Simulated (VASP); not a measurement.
# Co (Fm-3m) in VASP: a series of runs

Co is run at these levels: PBEsol; tasks: single point.

Program: VASP 6.6.1. These are calculated values, not measurements. Logs are shortened: lines on timing, memory, paths and dates and some standing lists are left out, and cuts for length are marked.

## Step 1: The cell of the first run

Symmetry: Fm-3m, No. 225, cubic system. Conventional cell: a = 3.363 Å, b = 3.363 Å, c = 3.363 Å, α = 90.00°, β = 90.00°, γ = 90.00°. Co (site symmetry m-3m) has 12 Co at 2.38 Å within 3.1 Å.

This isn't the form of Co at room conditions, which is hcp.

## Step 2: Single point, PBEsol (9.51 Å³/atom)

INCAR

```
SYSTEM = Co
ALGO = Normal
EDIFF = 1E-6
ENCUT = 690
GGA = PS
GGA_COMPAT = .False.
ISIF = 2
ISMEAR = -1
LASPH = .True.
LCHARG = .True.
LELF = .True.
LREAL = .False.
LVHAR = .True.
LWAVE = .False.
NBANDS = 14
NELM = 120
PREC = Accurate
SIGMA = 0.1
```

KPOINTS

```
k-points
0
Gamma
  18 18 18
  0 0 0
```

POSCAR

```
Co
1.0
    0.0000000000      1.6815903307      1.6815903307
    1.6815903307      0.0000000000      1.6815903307
    1.6815903307      1.6815903307      0.0000000000
Co
1
Direct
    0.0000000000      0.0000000000      0.0000000000
```

Potentials or basis: VASP PAW PBE potentials, release 64 (Co_sv).

Command:

```console
$ cat potpaw_PBE.64/Co_sv/POTCAR > POTCAR
$ mpirun -np 1 vasp_std > vasp.out
```

OUTCAR:

```text
SYSTEM = Co
   EDIFF = 1E-6
   ENCUT = 690
   GGA = PS
   ISIF = 2
   ISMEAR = -1
   LASPH = .True.
   LREAL = .False.
   NELM = 120
   PREC = Accurate

 ion  position               nearest neighbor table
   1  0.000  0.000  0.000-

  LATTYP: Found a face centered cubic cell.
 ALAT       =     3.3631806614

  Lattice vectors:

 A1 = (   0.0000000000,   1.6815903307,   1.6815903307)
 A2 = (   1.6815903307,   0.0000000000,   1.6815903307)
 A3 = (   1.6815903307,   1.6815903307,   0.0000000000)

Analysis of symmetry for initial positions (statically):
=====================================================================
 Subroutine PRICEL returns:
 Original cell was already a primitive cell.

 Routine SETGRP: Setting up the symmetry group for a
 face centered cubic supercell.

 Subroutine GETGRP returns: Found 48 space group operations
 (whereof 48 operations were pure point group operations)
 out of a pool of 48 trial point group operations.

The static configuration has the point symmetry O_h .

Analysis of symmetry for dynamics (positions and initial velocities):
=====================================================================
 Subroutine PRICEL returns:
 Original cell was already a primitive cell.

 Routine SETGRP: Setting up the symmetry group for a
 face centered cubic supercell.

 Subroutine GETGRP returns: Found 48 space group operations
 (whereof 48 operations were pure point group operations)
 out of a pool of 48 trial point group operations.

The dynamic configuration has the point symmetry O_h .

 Subroutine INISYM returns: Found 48 space group operations
 (whereof 48 operations are pure point group operations),
 and found     1 'primitive' translations

----------------------------------------------------------------------------------------

                                     Primitive cell

  volume of cell :       9.5102

  direct lattice vectors                    reciprocal lattice vectors
     0.000000000  1.681590331  1.681590331    -0.297337580  0.297337580  0.297337580
     1.681590331  0.000000000  1.681590331     0.297337580 -0.297337580  0.297337580
     1.681590331  1.681590331  0.000000000     0.297337580  0.297337580 -0.297337580

  length of vectors
     2.378127852  2.378127852  2.378127852     0.515003796  0.515003796  0.515003796

  position of ions in fractional coordinates (direct lattice)
     0.000000000  0.000000000  0.000000000

  ion indices of the primitive-cell ions
   primitive index   ion index
                 1           1

[... 77 lines left out ...]
   ISIF   =      2    stress and relaxation
   ISYM   =      2    0-nonsym 1-usesym 2-fastsym
   POTIM  = 0.5000    time-step for ionic-motion
   TEBEG  =    0.0;   TEEND  =   0.0 temperature during run
   PSTRESS=    0.0 pullay stress
   NELECT =      17.0000    total number of electrons
   NUPDOWN=      -1.0000    fix difference up-down
   EMIN   =  10.00;   EMAX   =-10.00  energy-range for DOS
   EFERMI =   0.00;   METHOD = LEGACY
   ISMEAR =    -1;   SIGMA  =   0.10  broadening in eV -4-tet -1-fermi 0-gaus
   EFERMI_NEDOS =   21; number of points for ismear=-14 and -15
   IALGO  =     38    algorithm
   IMIX   =      4    mixing-type and parameters
     AMIX     =   0.40;   BMIX     =  1.00
     AMIX_MAG =   1.60;   BMIX_MAG =  1.00
  volume/ion in A,a.u.               =       9.51        64.18
  Fermi-wavevector in a.u.,A,eV,Ry     =   1.986831  3.754566 53.708966  3.947498
  Thomas-Fermi vector in A             =   3.005622
   LORBIT       =      0    0 simple, 1 ext, 2 COOP (PROOUT), +10 PAW based schemes
   GGA     = PS    functional components
   LHFCALC =     F    Hartree Fock is set to
   AEXX    =    0.0000 exact exchange contribution
   IVDW    =     0    specifies the selected vdW correction
   LEPSILON=     F    determine dielectric tensor
   LRPA    =     F    only Hartree local field effects (RPA)
 non-spin polarized calculation
  energy-cutoff  :      690.00
  volume of cell :        9.51
 maximum number of plane-waves:       399
   NGX = 11   NGY = 11   NGZ = 11

 number of electron      16.9999993 magnetization

 Free energy of the ion-electron system (eV)
  ---------------------------------------------------
  ext. energy  EPLUGINS =         0.00000000
  ---------------------------------------------------
  free energy    TOTEN  =        -7.68485710 eV

  energy without entropy =       -7.61925107  energy(sigma->0) =       -7.65205408

 E-fermi :  14.0211     XC(G=0): -14.9756

 val. band max:       14.0180616007   @ k =  -0.3333   0.2778   0.0556
 cond. band min:      14.0236177963   @ k =  -0.3333   0.3333   0.0000
 fundamental gap:      0.0055561955
 Fermi energy:        14.0210940358

 k-point     1 :       0.0000    0.0000    0.0000
  band No.  band energies     occupation
      1     -80.9914      2.00000
      2     -44.0931      2.00000
      3     -44.0931      2.00000
      4     -44.0931      2.00000
      5       4.2453      2.00000
      6      11.8304      2.00000
      7      11.8304      2.00000
      8      11.8304      2.00000
      9      13.3918      1.99631
     10      13.3918      1.99631
     11      37.9221      0.00000
     12      43.4782      0.00000
     13      43.4782      0.00000
     14      43.4782      0.00000
[... 377 lines left out ...]
      1     -80.9422      2.00000
      2     -44.3475      2.00000
      3     -44.1443      2.00000
      4     -44.1218      2.00000
      5       6.6458      2.00000
      6      11.2406      2.00000
      7      12.1040      2.00000
      8      12.1800      2.00000
      9      13.2608      1.99900
     10      13.7205      1.90571
     11      30.9946      0.00000
     12      37.4871      0.00000
     13      41.2486      0.00000
     14      44.0091      0.00000

 [... further k-points ...]
[... 5 lines left out ...]
  --------------------------------------------------------------------------------------
  -------------------------------------------------------------------------------------
  Total        0.6757044      0.6757044      0.6757044      0.0000000     -0.0000000      0.0000000
  in kB      113.8352408    113.8352408    113.8352408      0.0000000     -0.0000000      0.0000000
  external PRESSURE =     113.8352408 kB  Pullay stress =       0.0000000 kB

 VOLUME and BASIS-vectors are now :
 -----------------------------------------------------------------------------
  energy-cutoff  :      690.00
  volume of cell :        9.51
      direct lattice vectors                 reciprocal lattice vectors
     0.000000000  1.681590331  1.681590331    -0.297337580  0.297337580  0.297337580
     1.681590331  0.000000000  1.681590331     0.297337580 -0.297337580  0.297337580
     1.681590331  1.681590331  0.000000000     0.297337580  0.297337580 -0.297337580

 POSITION                                       TOTAL-FORCE (eV/Angst)
 -----------------------------------------------------------------------------------
      0.00000      0.00000      0.00000         0.000000      0.000000      0.000000
 -----------------------------------------------------------------------------------
    total drift:                               -0.000000     -0.000000     -0.000000

  FREE ENERGIE OF THE ION-ELECTRON SYSTEM (eV)
  ---------------------------------------------------
  free  energy   TOTEN  =        -7.6848570962 eV

  energy  without entropy=       -7.6192510738  energy(sigma->0) =       -7.65205408
```

OSZICAR:

```text
N       E                     dE             d eps       ncg     rms          rms(c)
DAV:   1     0.180031686454E+03    0.18003E+03   -0.10615E+04  6150   0.404E+03
DAV:   2    -0.335678663738E+01   -0.18339E+03   -0.17381E+03  7548   0.747E+02
DAV:   3    -0.916353843976E+01   -0.58068E+01   -0.57428E+01  6962   0.123E+02
DAV:   4    -0.924088770066E+01   -0.77349E-01   -0.77328E-01  6696   0.120E+01
DAV:   5    -0.924369838108E+01   -0.28107E-02   -0.28107E-02  7456   0.248E+00    0.139E+01
DAV:   6    -0.803155302249E+01    0.12121E+01   -0.68930E+00  5580   0.107E+02    0.717E+00
DAV:   7    -0.770085025533E+01    0.33070E+00   -0.10287E+00  6090   0.414E+01    0.114E+00
DAV:   8    -0.768715703945E+01    0.13693E-01   -0.10738E-02  8588   0.260E+00    0.417E-01
DAV:   9    -0.768484256838E+01    0.23145E-02   -0.25314E-03  7412   0.211E+00    0.771E-02
DAV:  10    -0.768485954973E+01   -0.16981E-04   -0.10028E-04  7016   0.219E-01    0.243E-02
DAV:  11    -0.768485702771E+01    0.25220E-05   -0.10229E-05  6890   0.129E-01    0.666E-03
DAV:  12    -0.768485709617E+01   -0.68460E-07   -0.39138E-07  2988   0.284E-02
   1 F= -.76848571E+01 E0= -.76520541E+01  d E =-.656060E-01
```

Run time: 30 s. Hardware: 1 thread of AMD EPYC 7R43 (Zen 3), shared host; peak memory 0.12 GiB.

Results:

| Property | Result |
| --- | --- |
| Free energy | -7.6849 eV |
| Pressure | 11.4 GPa |
| Band gap on the k mesh | zero (an odd number of electrons rules out a gap without spin polarisation) |

Caveat: the cell stands under pressure; the PAW data sets were made with another functional, which shifts forces and pressure a little; the run has no spin polarisation.

## Step 3: Single point, PBEsol, collinear spin, ferromagnetic start (9.61 Å³/atom)

This run uses another cell than the first one, of 9.61 Å³/atom.

INCAR

```
SYSTEM = Co
  ALGO = Normal
  EDIFF = 1E-6
  ENCUT = 690
  GGA = PS
  GGA_COMPAT = .False.
  ISIF = 2
  ISMEAR = -1
  ISPIN = 2
  LASPH = .True.
  LCHARG = .False.
  LMAXMIX = 4
  LORBIT = 11
  LREAL = .False.
  LWAVE = .False.
  MAGMOM = 1.673
  NBANDS = 18
  NELM = 200
  PREC = Accurate
  SIGMA = 0.05
```

KPOINTS

```
k-points
0
Gamma
  17 17 17
  0 0 0
```

POSCAR

```
Co
1.0
    0.0000000000      1.6873153371      1.6873153371
    1.6873153371      0.0000000000      1.6873153371
    1.6873153371      1.6873153371      0.0000000000
Co
1
Direct
    0.0000000000      0.0000000000      0.0000000000
```

Potentials or basis: VASP PAW PBE potentials, release 64 (Co_sv).

Command:

```console
$ cat potpaw_PBE.64/Co_sv/POTCAR > POTCAR
$ mpirun -np 1 vasp_std > vasp.out
```

Wall time 51 s (1 thread of AMD EPYC 7R13 (Zen 3), shared host); peak memory 0.14 GiB.

The run converged. Its results:

```
Free energy                                           : -7.7462 eV
Pressure                                              : 20.9 GPa
Net moment                                            : 1.50 μB per cell
Site moments                                          : Co +1.55 μB
Valence electrons inside the program's atomic spheres : Co 15.16
```

Levels at points of the mesh, in eV from the Fermi level:
Spin up:
```csv
k point,band 7,band 8,band 9,band 10,band 11,band 12
"(0.00, 0.00, 0.00)",-2.87,-2.87,-1.50,-1.50,23.83,29.12
```
Spin down:
| k point | band 4 | band 5 | band 6 | band 7 | band 8 | band 9 | band 10 | band 11 | band 12 | band 13 |
| --- | --- | --- | --- | --- | --- | --- | --- | --- | --- | --- |
| (0.00, 0.00, 0.00) | -57.12 | -9.75 | -1.39 | -1.39 | -1.39 | 0.27 | 0.27 | 23.66 | 29.26 | 29.26 |

Caveat: the cell stands under pressure; the PAW data sets were made with another functional, which shifts forces and pressure a little.

## Step 4: Single point, PBEsol, collinear spin, ferromagnetic start

This run uses another cell than the first one, of 10.44 Å³/atom.

INCAR

```
PREC = Accurate ; ENCUT = 690
EDIFF = 1E-6 ; ISMEAR = -1
SIGMA = 0.05 ; LREAL = False
LASPH = True ; NELM = 200
ALGO = Normal ; ISIF = 2
LWAVE = False ; LCHARG = False
ISPIN = 2 ; MAGMOM = 1.7
LORBIT = 11 ; LMAXMIX = 4
GGA = PS ; NBANDS = 18
GGA_COMPAT = False
```

KPOINTS

```
Automatic mesh
0
Gamma
  15 15 15
```

POSCAR

```
Co
1.0
    0.0000000000      1.7348701647      1.7348701647
    1.7348701647      0.0000000000      1.7348701647
    1.7348701647      1.7348701647      0.0000000000
Co
1
Direct
    0.0000000000      0.0000000000      0.0000000000
```

Command:

```console
$ cat potpaw_PBE.64/Co_sv/POTCAR > POTCAR
$ mpirun -np 1 vasp_std > vasp.out
```

It took 38 s on 1 thread of Intel Xeon Platinum 8488C (Sapphire Rapids), shared host; peak memory 0.18 GiB.

The run converged. Its results:

```yaml
Free_energy: -7.8006 eV
Pressure: -1.7 GPa
Net_moment: 1.63 μB per cell
Site_moments: Co +1.68 μB
Valence_electrons_inside_the_program's_atomic_spheres: Co 15.08
```

Levels at points of the mesh, in eV from the Fermi level:
Spin up:
```csv
k point,band 7,band 8,band 9,band 10,band 11,band 12
"(0.00, 0.00, 0.00)",-2.78,-2.78,-1.62,-1.62,23.13,27.76
```
Spin down:
```csv
k point,band 5,band 6,band 7,band 8,band 9,band 10,band 11,band 12
"(0.00, 0.00, 0.00)",-9.29,-1.20,-1.20,-1.20,0.31,0.31,22.92,27.92
```

Caveat: the PAW data sets were made with another functional, which shifts forces and pressure a little.

## Step 5: Single point, PBEsol, collinear spin, ferromagnetic start (10.44 Å³/atom)

This run uses another cell than the first one, of 10.44 Å³/atom.

INCAR

```
SYSTEM = Co
ALGO = Normal
EDIFF = 1E-6
ENCUT = 690
GGA = PS
GGA_COMPAT = .FALSE.
ISIF = 2
ISMEAR = -1
ISPIN = 2
LASPH = .TRUE.
LCHARG = .FALSE.
LMAXMIX = 4
LORBIT = 11
LREAL = .FALSE.
LWAVE = .FALSE.
MAGMOM = 1.673
NBANDS = 18
NELM = 200
PREC = Accurate
SIGMA = 0.05
```

KPOINTS

```
k-points
0
G
  17 17 17
  0 0 0
```

POSCAR is that of step 4.

Command:

```console
$ cat potpaw_PBE.64/Co_sv/POTCAR > POTCAR
$ mpirun -np 1 vasp_std > vasp.out
```

It took 39 s on 1 thread of Intel Xeon 6975P-C (Granite Rapids), shared host; peak memory 0.2 GiB.

The run converged. Its results:

| Property | Result |
| --- | --- |
| Free energy | -7.7996 eV |
| Pressure | -1.2 GPa |
| Net moment | 1.64 μB per cell |
| Site moments | Co +1.69 μB |
| Valence electrons inside the program's atomic spheres | Co 15.08 |

Levels at points of the mesh, in eV from the Fermi level:
Spin up:
| k point | band 7 | band 8 | band 9 | band 10 | band 11 | band 12 |
| --- | --- | --- | --- | --- | --- | --- |
| (0.00, 0.00, 0.00) | -2.78 | -2.78 | -1.62 | -1.62 | 23.13 | 27.75 |
Spin down:
```tsv
k point	band 6	band 7	band 8	band 9	band 10	band 11
(0.00, 0.00, 0.00)	-1.19	-1.19	-1.19	0.32	0.32	22.93
```

Caveat: the PAW data sets were made with another functional, which shifts forces and pressure a little.

## Step 6: The runs side by side

```tsv
spin	cell	k mesh	smearing	gap on the mesh (eV)	pressure (GPa)	moment (μB)
off	a = 2.378 Å, angles 60.0°, 1 atom	18 × 18 × 18	fermi-dirac 0.1 eV	none	11.4	-
collinear, ferromagnetic start	a = 2.386 Å, angles 60.0°, 1 atom	17 × 17 × 17	fermi-dirac 0.05 eV	none	20.9	1.50
collinear, ferromagnetic start	a = 2.453 Å, angles 60.0°, 1 atom	15 × 15 × 15	fermi-dirac 0.05 eV	none	-1.7	1.63
collinear, ferromagnetic start	a = 2.453 Å, angles 60.0°, 1 atom	17 × 17 × 17	fermi-dirac 0.05 eV	none	-1.2	1.64
```

Alike in all rows: task single point; level PBEsol; potentials or basis VASP PAW PBE potentials, release 64 (Co_sv); cutoff (eV) 690.

Caveats: the PAW data sets were made with another functional, which shifts forces and pressure a little; the cell stands under pressure (at least some runs).

Absolute energies hang on the potentials; compare differences alone.
